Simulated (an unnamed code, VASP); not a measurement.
**Si2Mo in VASP and in the unnamed code**

Contents of INCAR:

```
SYSTEM = Si2Mo
PREC = Accurate ; ENCUT = 520
EDIFF = 1E-6 ; ISMEAR = 0
SIGMA = 0.15 ; LREAL = .FALSE.
LASPH = .TRUE. ; NELM = 80
ALGO = Normal ; ISIF = 2
LWAVE = .FALSE. ; LCHARG = .TRUE.
GGA = PS ; LELF = .TRUE.
LVHAR = .TRUE. ; NBANDS = 56
```

File KPOINTS:

```
Automatic mesh
0
G
  15 15 3
  0 0 0
```

POSCAR

```
Si2Mo
1.0
   -3.1900701689      0.0000000000      0.0000000000
    0.0000000000     -3.1900701689      0.0000000000
    0.0000000000      0.0000000000     17.6427680287
Si Mo
8 4
Direct
    0.0000000000      0.0000000000      0.8500916911
    0.5000000000      0.5000000000      0.6284319152
    0.0000000000      0.0000000000      0.4067721393
    0.5000000000      0.5000000000      0.1851123634
    0.0000000000      0.0000000000      0.1096951385
    0.5000000000      0.5000000000      0.7746744661
    0.0000000000      0.0000000000      0.5530146903
    0.5000000000      0.5000000000      0.3313549144
    0.5000000000      0.5000000000      0.4798934148
    1.0000000000      1.0000000000      0.2582336389
    0.5000000000      0.5000000000      0.0365738630
    1.0000000000      1.0000000000      0.7015531907
```

Input for the unnamed code:

```yaml
crystal:
  lattice:
    - [-3.1900701689, 0.0, 0.0]
    - [0.0, -3.1900701689, 0.0]
    - [0.0, 0.0, 17.6427680287]
  atoms:
    - { symbol: Si, position: [0.0, 0.0, 0.8500916911] }
    - { symbol: Si, position: [0.5, 0.5, 0.6284319152] }
    - { symbol: Si, position: [0.0, 0.0, 0.4067721393] }
    - { symbol: Si, position: [0.5, 0.5, 0.1851123634] }
    - { symbol: Si, position: [0.0, 0.0, 0.1096951385] }
    - { symbol: Si, position: [0.5, 0.5, 0.7746744661] }
    - { symbol: Si, position: [0.0, 0.0, 0.5530146903] }
    - { symbol: Si, position: [0.5, 0.5, 0.3313549144] }
    - { symbol: Mo, position: [0.5, 0.5, 0.4798934148] }
    - { symbol: Mo, position: [1.0, 1.0, 0.2582336389] }
    - { symbol: Mo, position: [0.5, 0.5, 0.036573863] }
    - { symbol: Mo, position: [1.0, 1.0, 0.7015531907] }
basis:
  ecutwfc: 420
kpoints:
  mp_grid: { grid: [15, 15, 3] }
hamiltonian:
  xc: pbesol
scf:
  occupations: { method: gaussian, width: 0.15 }
output:
  forces: true
  stress: true
  eigenvalues: true
```

Alike in both runs: task single point; functional PBEsol; k mesh 15 × 15 × 3; occupations gaussian, width 0.15 eV; no spin polarisation.

|  | VASP | unnamed code |
| --- | --- | --- |
| version | VASP 6.6.1 | unnamed code |
| potentials or method | VASP PAW PBE potentials, release 64 (Si, Mo_sv) | scalar-relativistic, plane waves, PAW |
| plane-wave cutoff (eV) | 520 | 420 |
| valence electrons in the cell | 88 | 88 |

The unnamed code gave:

```
gap on the k mesh at the Fermi level (eV)                     : none
pressure (GPa)                                                : -4.4
traceless stress, the component that is largest in VASP (GPa) : 0.56
rms of the force components (eV/Å)                            : 0.310
```

Problem. Estimate VASP's values.

Solution. gap on the k mesh at the Fermi level (eV): none; pressure (GPa): -4.1; traceless stress, the component that is largest in VASP (GPa): 0.57; rms of the force components (eV/Å): 0.310.

VASP's potentials were made for PBE, not for PBEsol. Atom by atom the forces differ by 0.005 eV/Å (rms over components). A gap of «none» marks a metal or a gap that the smearing closes.

Time and hardware:

- unnamed code: 31 s of wall time on 2 threads of an Intel Xeon at 2.7 GHz, started by `dft run input.yaml --threads 2 --pin off --max-ram 5120MiB --backend cpu --events-out ev --progress --plain --runs-dir out`.

Each time is that of a single run on a shared host, so it is rough. A time includes anything else that the run computed. The unnamed code was a development build. These times show the scale of the cost.
